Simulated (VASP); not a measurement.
# Si2W (I4/mmm) in VASP: notebook

The runs below take Si2W through single point, with PBE, LDA.

All numbers are computed with VASP 6.6.1; they aren't measurements. Logs are shortened: lines on timing, memory, paths and dates and some standing lists are left out, and cuts for length are marked.

## Step 1: The cell of the first run

It takes space group I4/mmm (No. 139, tetragonal). Conventional cell: a = 3.229 Å, b = 3.229 Å, c = 7.867 Å, α = 90.00°, β = 90.00°, γ = 90.00°. Within 3.4 Å of Si (site symmetry 4mm) lie 9 Si at 2.60 to 3.23 Å and 5 W at 2.63 Å. W (site symmetry 4/mmm) has 10 Si at 2.63 Å and 4 W at 3.23 Å within 3.5 Å.

## Step 2: Single point, PBE

File POSCAR:

```
Si2W
1.0
   -1.6145299055      1.6145299055      3.9335489453
    1.6145299055     -1.6145299055      3.9335489453
    1.6145299055      1.6145299055     -3.9335489453
Si W
2 1
Direct
    0.3345578117      0.3345578117      0.0000000000
    0.6654421883      0.6654421883      0.0000000000
    0.0000000000      0.0000000000      0.0000000000
```

File INCAR.step1:

```
SYSTEM = Si2W
  PREC = Accurate
  ENCUT = 520
  EDIFF = 1E-6
  ISMEAR = 0
  SIGMA = 0.1
  LREAL = .False.
  LASPH = .True.
  NELM = 80
  ALGO = Normal
  ISIF = 2
  LWAVE = .False.
  LCHARG = .True.
  LMAXMIX = 4
  GGA = PE
  NBANDS = 18
```

File KPOINTS.step1:

```
Automatic mesh
0
Gamma
  18 18 18
  0 0 0
```

File INCAR.step2:

```
SYSTEM = Si2W
  PREC = Accurate
  ENCUT = 520
  EDIFF = 1E-6
  ISMEAR = -5
  SIGMA = 0.1
  LREAL = .False.
  LASPH = .True.
  NELM = 80
  ALGO = Normal
  ISIF = 2
  LWAVE = .False.
  LCHARG = .False.
  LMAXMIX = 4
  GGA = PE
  LORBIT = 11
  NBANDS = 18
  NEDOS = 2001
  ICHARG = 11
```

File KPOINTS.step2:

```
Automatic mesh
0
Gamma
  27 27 27
  0 0 0
```

Potentials or basis: VASP PAW PBE potentials, release 64 (Si, W_sv).

Launch:

```
cat potpaw_PBE.64/Si/POTCAR potpaw_PBE.64/W_sv/POTCAR > POTCAR
cp INCAR.step1 INCAR
cp KPOINTS.step1 KPOINTS
mpirun -np 1 vasp_std > vasp.out
cp INCAR.step2 INCAR
cp KPOINTS.step2 KPOINTS
mpirun -np 1 vasp_std > vasp.out
```

OUTCAR:

```text
SYSTEM = Si2W
   PREC = Accurate
   ENCUT = 520
   EDIFF = 1E-6
   ISMEAR = -5
   LREAL = .False.
   LASPH = .True.
   NELM = 80
   ISIF = 2
   GGA = PE
   LORBIT = 11
   ICHARG = 11

 ion  position               nearest neighbor table
   1  0.335  0.335  0.000-   2 2.60   3 2.63   3 2.63   3 2.63   3 2.63   3 2.63   2 2.64   2 2.64
                             2 2.64   2 2.64
   2  0.665  0.665  0.000-   1 2.60   3 2.63   3 2.63   3 2.63   3 2.63   3 2.63   1 2.64   1 2.64
                             1 2.64   1 2.64
   3  0.000  0.000  0.000-   2 2.63   2 2.63   2 2.63   1 2.63   2 2.63   1 2.63   1 2.63   1 2.63
                             1 2.63   2 2.63

  LATTYP: Found a body centered tetragonal cell.
 ALAT       =     3.2290598110
 C/A-ratio  =     2.4363431931

  Lattice vectors:

 A1 = (  -1.6145299055,   1.6145299055,   3.9335489453)
 A2 = (   1.6145299055,  -1.6145299055,   3.9335489453)
 A3 = (   1.6145299055,   1.6145299055,  -3.9335489453)

Analysis of symmetry for initial positions (statically):
=====================================================================
 Subroutine PRICEL returns:
 Original cell was already a primitive cell.

 Routine SETGRP: Setting up the symmetry group for a
 body centered tetragonal supercell.

 Subroutine GETGRP returns: Found 16 space group operations
 (whereof 16 operations were pure point group operations)
 out of a pool of 16 trial point group operations.

The static configuration has the point symmetry D_4h.

Analysis of symmetry for dynamics (positions and initial velocities):
=====================================================================
 Subroutine PRICEL returns:
 Original cell was already a primitive cell.

 Routine SETGRP: Setting up the symmetry group for a
 body centered tetragonal supercell.

 Subroutine GETGRP returns: Found 16 space group operations
 (whereof 16 operations were pure point group operations)
 out of a pool of 16 trial point group operations.

The dynamic configuration has the point symmetry D_4h.

 Subroutine INISYM returns: Found 16 space group operations
 (whereof 16 operations are pure point group operations),
 and found     1 'primitive' translations

----------------------------------------------------------------------------------------

                                     Primitive cell

[... 100 lines left out ...]
   ISIF   =      2    stress and relaxation
   ISYM   =      2    0-nonsym 1-usesym 2-fastsym
   POTIM  = 0.5000    time-step for ionic-motion
   TEBEG  =    0.0;   TEEND  =   0.0 temperature during run
   PSTRESS=    0.0 pullay stress
   NELECT =      22.0000    total number of electrons
   NUPDOWN=      -1.0000    fix difference up-down
   EMIN   =  10.00;   EMAX   =-10.00  energy-range for DOS
   EFERMI =   0.00;   METHOD = LEGACY
   ISMEAR =    -5;   SIGMA  =   0.10  broadening in eV -4-tet -1-fermi 0-gaus
   EFERMI_NEDOS =   21; number of points for ismear=-14 and -15
   IALGO  =     38    algorithm
   IMIX   =      4    mixing-type and parameters
     AMIX     =   0.40;   BMIX     =  1.00
     AMIX_MAG =   1.60;   BMIX_MAG =  1.00
  volume/ion in A,a.u.               =      13.67        92.26
  Fermi-wavevector in a.u.,A,eV,Ry     =   1.330159  2.513636 24.073092  1.769322
  Thomas-Fermi vector in A             =   2.459267
   LORBIT       =     11    0 simple, 1 ext, 2 COOP (PROOUT), +10 PAW based schemes
   GGA     = PE    functional components
   LHFCALC =     F    Hartree Fock is set to
   AEXX    =    0.0000 exact exchange contribution
   IVDW    =     0    specifies the selected vdW correction
   LEPSILON=     F    determine dielectric tensor
   LRPA    =     F    only Hartree local field effects (RPA)
 non-spin polarized calculation
 Fermi weights with tetrahedron method with Bloechl corrections
  energy-cutoff  :      520.00
  volume of cell :       41.01
 maximum number of plane-waves:      1138
 NGX is ok and might be reduce to    36

 number of electron      22.0000000 magnetization

 Free energy of the ion-electron system (eV)
  ---------------------------------------------------
  ext. energy  EPLUGINS =         0.00000000
  ---------------------------------------------------
  free energy    TOTEN  =       -24.81491965 eV

  energy without entropy =      -24.81491965  energy(sigma->0) =      -24.81491965

 E-fermi :  11.7524     XC(G=0): -12.4609

 val. band max:       11.7689885286   @ k =  -0.3333  -0.3704   0.2963
 cond. band min:      11.7649689761   @ k =  -0.3704   0.4444   0.3704
 fundamental gap:     -0.0040195525
 Fermi energy:        11.7523625055

 k-point     1 :       0.0000    0.0000    0.0000
  band No.  band energies     occupation
      1     -62.1270      2.00000
      2     -26.3740      2.00000
      3     -26.3605      2.00000
      4     -26.3605      2.00000
      5      -2.2032      2.00000
      6       4.9986      2.00000
[... 481 lines left out ...]
      5       0.2715      2.00000
      6       3.4950      2.00000
[... 10 lines left out ...]
     17      18.5616      0.00000
     18      19.8172      0.00000

 [... further k-points ...]

------------------------ aborting loop because EDIFF is reached ----------------------------------------

  FORCE on cell =-STRESS in cart. coord.  units (eV):
  Direction    XX          YY          ZZ          XY          YZ          ZX
  --------------------------------------------------------------------------------------
  -------------------------------------------------------------------------------------
  Total        0.0341164      0.0341164      0.0208641      0.0000000      0.0000000      0.0000000
  in kB        1.3327129      1.3327129      0.8150317      0.0000000      0.0000000      0.0000000
  external PRESSURE =       1.1601525 kB  Pullay stress =       0.0000000 kB

 VOLUME and BASIS-vectors are now :
 -----------------------------------------------------------------------------
  energy-cutoff  :      520.00
  volume of cell :       41.01
      direct lattice vectors                 reciprocal lattice vectors
    -1.614529905  1.614529905  3.933548945     0.000000000  0.309687667  0.127111676
     1.614529905 -1.614529905  3.933548945     0.309687667  0.000000000  0.127111676
     1.614529905  1.614529905 -3.933548945     0.309687667  0.309687667  0.000000000

 POSITION                                       TOTAL-FORCE (eV/Angst)
 -----------------------------------------------------------------------------------
      0.00000      0.00000      2.63200         0.000000      0.000000      0.003609
      0.00000      0.00000      5.23510         0.000000      0.000000     -0.003609
      0.00000      0.00000      0.00000        -0.000000     -0.000000      0.000000
 -----------------------------------------------------------------------------------
    total drift:                               -0.000000      0.000000     -0.000000

  FREE ENERGIE OF THE ION-ELECTRON SYSTEM (eV)
  ---------------------------------------------------
  free  energy   TOTEN  =       -24.8149196458 eV

  energy  without entropy=      -24.8149196458  energy(sigma->0) =      -24.81491965

 total charge

# of ion       s       p       d       tot
------------------------------------------
    1        0.736   0.882   0.000   1.618
    2        0.736   0.882   0.000   1.618
    3        2.311   6.299   3.573  12.183
--------------------------------------------------
tot          3.783   8.062   3.573  15.418
```

OUTCAR.step1:

```text
SYSTEM = Si2W
   PREC = Accurate
   ENCUT = 520
   EDIFF = 1E-6
   ISMEAR = 0
   LREAL = .False.
   LASPH = .True.
   NELM = 80
[... 732 lines left out ...]
      0.00000      0.00000      2.63200        -0.000000     -0.000000     -0.001311
      0.00000      0.00000      5.23510         0.000000      0.000000      0.001311
      0.00000      0.00000      0.00000        -0.000000     -0.000000     -0.000000
 -----------------------------------------------------------------------------------
    total drift:                               -0.000000      0.000000     -0.000000

  FREE ENERGIE OF THE ION-ELECTRON SYSTEM (eV)
  ---------------------------------------------------
  free  energy   TOTEN  =       -24.8157325067 eV

  energy  without entropy=      -24.8148262516  energy(sigma->0) =      -24.81527938
```

It took 22 min on 1 thread of Intel Xeon 6975P-C (Granite Rapids), shared host; peak memory 1.1 GiB.

What came out:

| Property | Result |
| --- | --- |
| Valence electrons inside the program's atomic spheres | Si 1.62; W 12.18 |

Caveat: spin-orbit coupling is left out, which moves the levels of the heavy elements.

## Step 3: Single point, LDA

POSCAR is that of step 2.

File INCAR.step1:

```
PREC = Accurate
ENCUT = 520
EDIFF = 1E-7
ISMEAR = 0
SIGMA = 0.1
LREAL = False
LASPH = True
NELM = 100
ALGO = Normal
ISIF = 2
LWAVE = False
LCHARG = True
LMAXMIX = 4
NBANDS = 18
```

File KPOINTS.step1:

```
regular mesh
0
Gamma
  18 18 18
```

File INCAR.step2:

```
PREC = Accurate
ENCUT = 520
EDIFF = 1E-7
ISMEAR = -5
SIGMA = 0.1
LREAL = False
LASPH = True
NELM = 100
ALGO = Normal
ISIF = 2
LWAVE = False
LCHARG = False
LMAXMIX = 4
LORBIT = 11
NEDOS = 1001
ICHARG = 11
```

File KPOINTS.step2:

```
regular mesh
0
Gamma
  27 27 27
```

Potentials or basis: VASP PAW LDA potentials, release 64 (Si, W_sv).

Launch:

```
cat potpaw_LDA.64/Si/POTCAR potpaw_LDA.64/W_sv/POTCAR > POTCAR
cp INCAR.step1 INCAR
cp KPOINTS.step1 KPOINTS
mpirun -np 1 vasp_std > vasp.out
cp INCAR.step2 INCAR
cp KPOINTS.step2 KPOINTS
mpirun -np 1 vasp_std > vasp.out
```

Run time: 24 min. Hardware: 1 thread of Intel Xeon 6975P-C (Granite Rapids), shared host; peak memory 0.98 GiB.

It converged, with:

```
Valence electrons inside the program's atomic spheres : Si 1.63; W 12.22
```

Levels at points of the mesh, in eV from the Fermi level:
```tsv
k point	band 7	band 8	band 9	band 10	band 11	band 12	band 13	band 14	band 15
(0.00, 0.00, 0.00)	-3.70	-3.26	-2.78	-2.78	0.60	2.66	3.08	3.09	3.09
```

Caveat: spin-orbit coupling is left out, which moves the levels of the heavy elements.
